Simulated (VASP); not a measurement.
# SnSe2 in VASP: notebook

Runs on SnSe2. Level: PBEsol. Tasks: single point.

Everything below comes from runs of VASP 6.6.1. Logs are shortened: lines on timing, memory, paths and dates and some standing lists are left out, and cuts for length are marked.

## 1. The cell of the first run

The cell holds a slab with vacuum, 3 atoms: a = 3.811 Å, b = 3.811 Å, c = 18.056 Å, α = 90.00°, β = 90.00°, γ = 120.00°.

## 2. Single point, PBEsol

The input, INCAR:

```
SYSTEM = SnSe2
ALGO = Normal
EDIFF = 1E-6
ENCUT = 400
GGA = PS
GGA_COMPAT = .FALSE.
ISIF = 2
ISMEAR = -1
LASPH = .TRUE.
LCHARG = .FALSE.
LREAL = .FALSE.
LWAVE = .FALSE.
NBANDS = 20
NELM = 120
NELMDL = -8
PREC = Accurate
SIGMA = 0.02
```

The input, KPOINTS:

```
k-points
0
G
  10 10 1
  0 0 0
```

The input, POSCAR:

```
SnSe2
1.0
    3.8110000000      0.0000000000      0.0000000000
   -1.9055000000      3.3004228138      0.0000000000
    0.0000000000      0.0000000000     18.0557280000
Sn Se
1 2
Direct
    0.0000000000      0.0000000000      0.5000000000
    0.6666666700      0.3333333300      0.4159344909
    0.3333333300      0.6666666700      0.5846193500
```

Potentials or basis: VASP PAW PBE potentials, release 64 (Sn_d, Se).

The run is started by

```sh
$ cat potpaw_PBE.64/Sn_d/POTCAR potpaw_PBE.64/Se/POTCAR > POTCAR
$ mpirun -np 1 vasp_std > vasp.out
```

OUTCAR:

```text
SYSTEM = SnSe2
   EDIFF = 1E-6
   ENCUT = 400
   GGA = PS
   ISIF = 2
   ISMEAR = -1
   LASPH = .TRUE.
   LREAL = .FALSE.
   NELM = 120
   NELMDL = -8
   PREC = Accurate

 ion  position               nearest neighbor table
   1  0.000  0.000  0.500-   2 2.67   2 2.67   2 2.67   3 2.68   3 2.68   3 2.68
   2  0.667  0.333  0.416-   1 2.67   1 2.67   1 2.67
   3  0.333  0.667  0.585-   1 2.68   1 2.68   1 2.68

  LATTYP: Found a hexagonal cell.
 ALAT       =     3.8110000000
 C/A-ratio  =     4.7377927053

  Lattice vectors:

 A1 = (   3.8110000000,   0.0000000000,   0.0000000000)
 A2 = (  -1.9055000000,   3.3004228138,   0.0000000000)
 A3 = (   0.0000000000,   0.0000000000,  18.0557280000)

Analysis of symmetry for initial positions (statically):
=====================================================================
 Subroutine PRICEL returns:
 Original cell was already a primitive cell.

 Routine SETGRP: Setting up the symmetry group for a
 hexagonal supercell.

 Subroutine GETGRP returns: Found  6 space group operations
 (whereof  6 operations were pure point group operations)
 out of a pool of 24 trial point group operations.

The static configuration has the point symmetry C_3v.

Analysis of symmetry for dynamics (positions and initial velocities):
=====================================================================
 Subroutine PRICEL returns:
 Original cell was already a primitive cell.

 Routine SETGRP: Setting up the symmetry group for a
 hexagonal supercell.

 Subroutine GETGRP returns: Found  6 space group operations
 (whereof  6 operations were pure point group operations)
 out of a pool of 24 trial point group operations.

The dynamic configuration has the point symmetry C_3v.

 Subroutine INISYM returns: Found  6 space group operations
 (whereof  6 operations are pure point group operations),
 and found     1 'primitive' translations

----------------------------------------------------------------------------------------

                                     Primitive cell

  volume of cell :     227.1033

  direct lattice vectors                    reciprocal lattice vectors
     3.811000000  0.000000000  0.000000000     0.262398321  0.151495741  0.000000000
    -1.905500000  3.300422814  0.000000000     0.000000000  0.302991482  0.000000000
     0.000000000  0.000000000 18.055728000     0.000000000  0.000000000  0.055384086

  length of vectors
     3.811000000  3.811000000 18.055728000     0.302991482  0.302991482  0.055384086

  position of ions in fractional coordinates (direct lattice)
     0.000000000  0.000000000  0.500000000
     0.666666670  0.333333330  0.415934491
     0.333333330  0.666666670  0.584619350

  ion indices of the primitive-cell ions
   primitive index   ion index
                 1           1
                 2           2
                 3           3

----------------------------------------------------------------------------------------

 KPOINTS: k-points

Automatic generation of k-mesh.
 Grid dimensions read from file:
 generate k-points for:   10   10    1

 Generating k-lattice:

  Cartesian coordinates                     Fractional coordinates (reciprocal lattice)
     0.026239832  0.015149574  0.000000000     0.100000000 -0.000000000  0.000000000
     0.000000000  0.030299148  0.000000000     0.000000000  0.100000000  0.000000000
     0.000000000  0.000000000  0.055384086     0.000000000  0.000000000  1.000000000

  Length of vectors
     0.030299148  0.030299148  0.055384086

  Shift w.r.t. Gamma in fractional coordinates (k-lattice)
     0.000000000  0.000000000  0.000000000

 Subroutine IBZKPT returns following result:
 ===========================================

 Found     14 irreducible k-points:

 Following reciprocal coordinates:
            Coordinates               Weight
  0.000000  0.000000  0.000000      1.000000
  0.100000  0.000000  0.000000      6.000000
  0.200000  0.000000  0.000000      6.000000
  0.300000 -0.000000  0.000000      6.000000
  0.400000  0.000000  0.000000      6.000000
  0.500000  0.000000  0.000000      3.000000
  0.100000  0.100000  0.000000      6.000000
  0.200000  0.100000  0.000000     12.000000
  0.300000  0.100000  0.000000     12.000000
  0.400000  0.100000  0.000000     12.000000
  0.200000  0.200000  0.000000      6.000000
  0.300000  0.200000  0.000000     12.000000
  0.400000  0.200000  0.000000      6.000000
  0.300000  0.300000  0.000000      6.000000
   k-points           NKPTS =     14   k-points in BZ     NKDIM =     14   number of bands    NBANDS=     20
   number of dos      NEDOS =    301   number of ions     NIONS =      3
   total plane-waves  NPLWV =  94080
   dimension x,y,z NGX =    28 NGY =   28 NGZ =  120
   dimension x,y,z NGXF=    56 NGYF=   56 NGZF=  240
   ions per type =               1   2
   NGX,Y,Z   is equivalent  to a cutoff of  12.21, 12.21, 11.05 a.u.
   NGXF,Y,Z  is equivalent  to a cutoff of  24.43, 24.43, 22.10 a.u.
 SYSTEM =  SnSe2
   PREC   = accura    normal or accurate (medium, high low for compatibility)
   ISTART =      0    job   : 0-new  1-cont  2-samecut
   ICHARG =      2    charge: 1-file 2-atom 10-const
   ISPIN  =      1    spin polarized calculation?
   LNONCOLLINEAR =      F non collinear calculations
   LSORBIT =      F    spin-orbit coupling
   LASPH  =      T    aspherical Exc in radial PAW
   ENCUT  =  400.0 eV  29.40 Ry    5.42 a.u.   6.21  6.21 29.44*2*pi/ulx,y,z
   NELM   =    120;   NELMIN=  2; NELMDL= -8     # of ELM steps
   EDIFF  = 0.1E-05   stopping-criterion for ELM
   LREAL  =      F    real-space projection
   EDIFFG = 0.1E-04   stopping-criterion for IOM
   NSW    =      0    number of steps for IOM
   IBRION =     -1    ionic relax: 0-MD 1-quasi-New 2-CG
   NFREE  =      0    steps in history (QN), initial steepest desc. (CG)
   ISIF   =      2    stress and relaxation
   ISYM   =      2    0-nonsym 1-usesym 2-fastsym
   POTIM  = 0.5000    time-step for ionic-motion
   TEBEG  =    0.0;   TEEND  =   0.0 temperature during run
   PSTRESS=    0.0 pullay stress
   NELECT =      26.0000    total number of electrons
   NUPDOWN=      -1.0000    fix difference up-down
   EMIN   =  10.00;   EMAX   =-10.00  energy-range for DOS
   EFERMI =   0.00;   METHOD = LEGACY
   ISMEAR =    -1;   SIGMA  =   0.02  broadening in eV -4-tet -1-fermi 0-gaus
   EFERMI_NEDOS =   21; number of points for ismear=-14 and -15
   IALGO  =     38    algorithm
   IMIX   =      4    mixing-type and parameters
     AMIX     =   0.40;   BMIX     =  1.00
     AMIX_MAG =   1.60;   BMIX_MAG =  1.00
  volume/ion in A,a.u.               =      75.70       510.86
  Fermi-wavevector in a.u.,A,eV,Ry     =   0.794922  1.502186  8.597545  0.631902
  Thomas-Fermi vector in A             =   1.901150
   LORBIT       =      0    0 simple, 1 ext, 2 COOP (PROOUT), +10 PAW based schemes
   GGA     = PS    functional components
   LHFCALC =     F    Hartree Fock is set to
   AEXX    =    0.0000 exact exchange contribution
   IVDW    =     0    specifies the selected vdW correction
   LEPSILON=     F    determine dielectric tensor
   LRPA    =     F    only Hartree local field effects (RPA)
 non-spin polarized calculation
  energy-cutoff  :      400.00
  volume of cell :      227.10
 maximum number of plane-waves:      4146
 NGX is ok and might be reduce to    28

 number of electron      26.0000005 magnetization

 Free energy of the ion-electron system (eV)
  ---------------------------------------------------
  ext. energy  EPLUGINS =         0.00000000
  ---------------------------------------------------
  free energy    TOTEN  =       -12.88450404 eV

  energy without entropy =      -12.88450404  energy(sigma->0) =      -12.88450404

 E-fermi :  -2.2566     XC(G=0):  -3.7752

 val. band max:       -2.7413034690   @ k =   0.1000   0.0000   0.0000
 cond. band min:      -1.8152973410   @ k =   0.5000   0.0000   0.0000
 fundamental gap:      0.9260061280
 Fermi energy:        -2.2565637351

 k-point     1 :       0.0000    0.0000    0.0000
  band No.  band energies     occupation
      1     -23.7372      2.00000
      2     -23.7372      2.00000
      3     -23.6968      2.00000
      4     -23.6815      2.00000
      5     -23.6815      2.00000
      6     -16.4934      2.00000
[... 12 lines left out ...]
     19       3.1840      0.00000
     20       4.0932      0.00000

 k-point     2 :       0.1000    0.0000    0.0000
  band No.  band energies     occupation
      1     -23.7425      2.00000
      2     -23.7336      2.00000
      3     -23.6939      2.00000
      4     -23.6838      2.00000
      5     -23.6808      2.00000
      6     -16.3926      2.00000
[... 12 lines left out ...]
     19       3.2671      0.00000
     20       4.2982      0.00000

 k-point     3 :       0.2000    0.0000    0.0000
  band No.  band energies     occupation
      1     -23.7576      2.00000
      2     -23.7258      2.00000
      3     -23.6922      2.00000
      4     -23.6825      2.00000
      5     -23.6772      2.00000
      6     -16.0994      2.00000
[... 12 lines left out ...]
     19       3.8176      0.00000
     20       4.4361      0.00000

 k-point     4 :       0.3000   -0.0000    0.0000
  band No.  band energies     occupation
      1     -23.7774      2.00000
      2     -23.7197      2.00000
      3     -23.6983      2.00000
      4     -23.6713      2.00000
      5     -23.6691      2.00000
      6     -15.6500      2.00000
[... 199 lines left out ...]
 k-point    13 :       0.4000    0.2000    0.0000
  band No.  band energies     occupation
      1     -23.7820      2.00000
      2     -23.7362      2.00000
      3     -23.6932      2.00000
      4     -23.6659      2.00000
      5     -23.6603      2.00000
      6     -14.6473      2.00000
[... 12 lines left out ...]
     19       6.2132      0.00000
     20       6.2699      0.00000

 k-point    14 :       0.3000    0.3000    0.0000
  band No.  band energies     occupation
      1     -23.7693      2.00000
      2     -23.7493      2.00000
      3     -23.6838      2.00000
      4     -23.6746      2.00000
      5     -23.6610      2.00000
      6     -14.5595      2.00000
[... 12 lines left out ...]
     19       5.4539      0.00000
     20       5.9942      0.00000

------------------------ aborting loop because EDIFF is reached ----------------------------------------

  FORCE on cell =-STRESS in cart. coord.  units (eV):
  Direction    XX          YY          ZZ          XY          YZ          ZX
  --------------------------------------------------------------------------------------
  -------------------------------------------------------------------------------------
  Total        0.7583108      0.7583108      1.9278825      0.0000000      0.0000000     -0.0000000
  in kB        5.3497596      5.3497596     13.6008990      0.0000000      0.0000000     -0.0000000
  external PRESSURE =       8.1001394 kB  Pullay stress =       0.0000000 kB

 VOLUME and BASIS-vectors are now :
 -----------------------------------------------------------------------------
  energy-cutoff  :      400.00
  volume of cell :      227.10
      direct lattice vectors                 reciprocal lattice vectors
     3.811000000  0.000000000  0.000000000     0.262398321  0.151495741  0.000000000
    -1.905500000  3.300422814  0.000000000     0.000000000  0.302991482  0.000000000
     0.000000000  0.000000000 18.055728000     0.000000000  0.000000000  0.055384086

 POSITION                                       TOTAL-FORCE (eV/Angst)
 -----------------------------------------------------------------------------------
      0.00000      0.00000      9.02786         0.000000     -0.000000      0.087055
      1.90550      1.10014      7.51000        -0.000000      0.000000     -0.686018
     -0.00000      2.20028     10.55573        -0.000000      0.000000      0.598962
 -----------------------------------------------------------------------------------
    total drift:                                0.000000     -0.000000      0.000028

  FREE ENERGIE OF THE ION-ELECTRON SYSTEM (eV)
  ---------------------------------------------------
  free  energy   TOTEN  =       -12.8845040418 eV

  energy  without entropy=      -12.8845040418  energy(sigma->0) =      -12.88450404
```

Run time: 81 s. Hardware: 1 thread of Intel Xeon (Emerald Rapids), shared host; peak memory 0.29 GiB.

What came out:

| Quantity | Value |
| --- | --- |
| Free energy | -12.8845 eV |
| Largest force | 0.686 eV/Å |
| Band gap on the k mesh | 0.93 eV (least direct gap 1.21 eV) |

Forces on the atoms (eV/Å):
```
Sn   0.000  0.000  0.087
Se   0.000  0.000 -0.686
Se   0.000  0.000  0.599
```

Levels at points of the mesh, in eV from the valence-band top:
| k point | band 10 | band 11 | band 12 | band 13 | band 14 | band 15 | band 16 | band 17 |
| --- | --- | --- | --- | --- | --- | --- | --- | --- |
| (0.00, 0.00, 0.00) | -0.55 | -0.55 | -0.11 | -0.11 | 1.73 | 2.99 | 4.64 | 4.64 |
| (0.50, 0.00, 0.00) | -2.44 | -2.23 | -0.57 | -0.28 | 0.93 | 4.16 | 5.73 | 5.81 |

Caveat: there is no dipole correction, which matters where the two faces differ; the PAW data sets were made with another functional, which shifts forces and pressure a little; spin-orbit coupling is left out, which moves the levels of the heavy elements.

(Continued in part 2 of 2.)
